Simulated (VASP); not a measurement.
A run of VASP 6.6.1:

File INCAR:

```
ALGO     = Normal         # electronic algorithm
DIPOL    = 0.5 0.5 0.289
EDIFF    = 1E-6           # SCF threshold, eV
ENCUT    = 400            # plane-wave cutoff, eV
GGA      = PS             # functional
GGA_COMPAT= False        
IDIPOL   = 3            
ISIF     = 2              # what is computed and relaxed
ISMEAR   = 0              # smearing method
LASPH    = True           # aspherical terms in the spheres
LCHARG   = False          # write CHGCAR
LDIPOL   = True         
LREAL    = False          # projectors in reciprocal space
LWAVE    = False          # write WAVECAR
NBANDS   = 44             # bands
NELM     = 120            # most SCF steps
NELMDL   = -8           
PREC     = Accurate       # precision mode
SIGMA    = 0.1            # smearing width, eV
```

Contents of KPOINTS:

```
k-points
0
Gamma
  8 6 1
```

Contents of POSCAR:

```
TiAu
1.0
    3.2178355169      0.0000000000      0.0000000000
    0.0000000000      4.5507066295      0.0000000000
    0.0000000000      0.0000000000     21.6153473242
Ti Au
3 3
Direct
    0.5000000000      0.0000000000      0.1850537000
    0.5000000000      0.5000000000      0.2826949716
    0.5000000000      0.0000000000      0.3985754749
    0.0000000000      0.5000000000      0.1850537000
    0.0000000000      0.0000000000      0.2985299544
    0.0000000000      0.5000000000      0.3861430528
```

Potentials or basis: VASP PAW PBE potentials, release 64 (Ti_sv, Au).

Command:

```sh
$ cat potpaw_PBE.64/Ti_sv/POTCAR potpaw_PBE.64/Au/POTCAR > POTCAR
$ mpirun -np 1 vasp_std > vasp.out
```

Hardware: 1 thread of Intel(R) Xeon(R) Platinum 8488C (Sapphire Rapids), with other jobs on the host.

Q: How long does it take, and how much memory?

A: Run time: 5.2 min on 1 thread of Intel(R) Xeon(R) Platinum 8488C (Sapphire Rapids) (shared host), peak memory 0.39 GiB. Counts: scf iterations 34, k points 20.
